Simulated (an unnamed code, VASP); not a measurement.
**Two plane-wave programs on KSrCl3**

File INCAR:

```
SYSTEM = KSrCl3
PREC = Accurate ; ENCUT = 500
EDIFF = 1E-6 ; ISMEAR = 0
SIGMA = 0.05 ; LREAL = .False.
LASPH = .True. ; NELM = 120
ALGO = Normal ; ISIF = 2
LWAVE = .False. ; LCHARG = .False.
GGA = CA ; NBANDS = 28
GGA_COMPAT = .False.
```

Contents of KPOINTS:

```
regular mesh
0
Gamma
  4 4 4
  0 0 0
```

Contents of POSCAR:

```
KSrCl3
1.0
    5.9800000000      0.0000000000      0.0000000000
    0.0000000000      5.9800000000      0.0000000000
    0.0000000000      0.0000000000      5.9800000000
K Sr Cl
1 1 3
Direct
    0.0000000000      0.0000000000      0.0000000000
    0.5000000000      0.5000000000      0.5000000000
    0.5000000000      0.5000000000      0.0000000000
    0.5000000000      0.0000000000      0.5000000000
    0.0000000000      0.5000000000      0.5000000000
```

Input for the unnamed code:

```yaml
crystal:
  lattice:
    - [5.98, 0.0, 0.0]
    - [0.0, 5.98, 0.0]
    - [0.0, 0.0, 5.98]
  atoms:
    - { symbol: K, position: [0.0, 0.0, 0.0] }
    - { symbol: Sr, position: [0.5, 0.5, 0.5] }
    - { symbol: Cl, position: [0.5, 0.5, 0.0] }
    - { symbol: Cl, position: [0.5, 0.0, 0.5] }
    - { symbol: Cl, position: [0.0, 0.5, 0.5] }
basis:
  ecutwfc: 420
kpoints:
  mp_grid: { grid: [4, 4, 4] }
hamiltonian:
  xc: lda
scf:
  occupations: { method: gaussian, width: 0.05 }
output:
  forces: true
  stress: true
  eigenvalues: true
```

Alike in both runs: task single point; functional LDA; k mesh 4 × 4 × 4; occupations gaussian, width 0.05 eV; no spin polarisation.

|  | VASP | unnamed code |
| --- | --- | --- |
| version | VASP 6.6.1 | unnamed code |
| potentials or method | VASP PAW LDA potentials, release 64 (K_sv, Sr_sv, Cl) | scalar-relativistic, plane waves, PAW |
| plane-wave cutoff (eV) | 500 | 420 |
| valence electrons in the cell | 40 | 40 |

The unnamed code gave:

```
gap on the k mesh at the Fermi level (eV) : 3.81
least direct gap on the mesh (eV)         : 4.05
pressure (GPa)                            : -3.7
```

Problem. What did VASP give for the same quantities?

Solution. gap on the k mesh at the Fermi level (eV): 3.82; least direct gap on the mesh (eV): 4.06; pressure (GPa): -3.7.

LDA's correlation is that of Perdew and Zunger in VASP and of Perdew and Wang (1992) in the unnamed code.

Run times:

- unnamed code: 3.2 s of wall time on 1 thread (processor not recorded), started by `dft run input.yaml --threads 1 --pin off --max-ram 1228MiB --backend cpu --events-out ev --progress --plain --runs-dir out`.

Each run was timed once on a host shared with other jobs, which can slow it. A time includes anything else that the run computed. The unnamed code was a development build. These times show the scale of the cost.
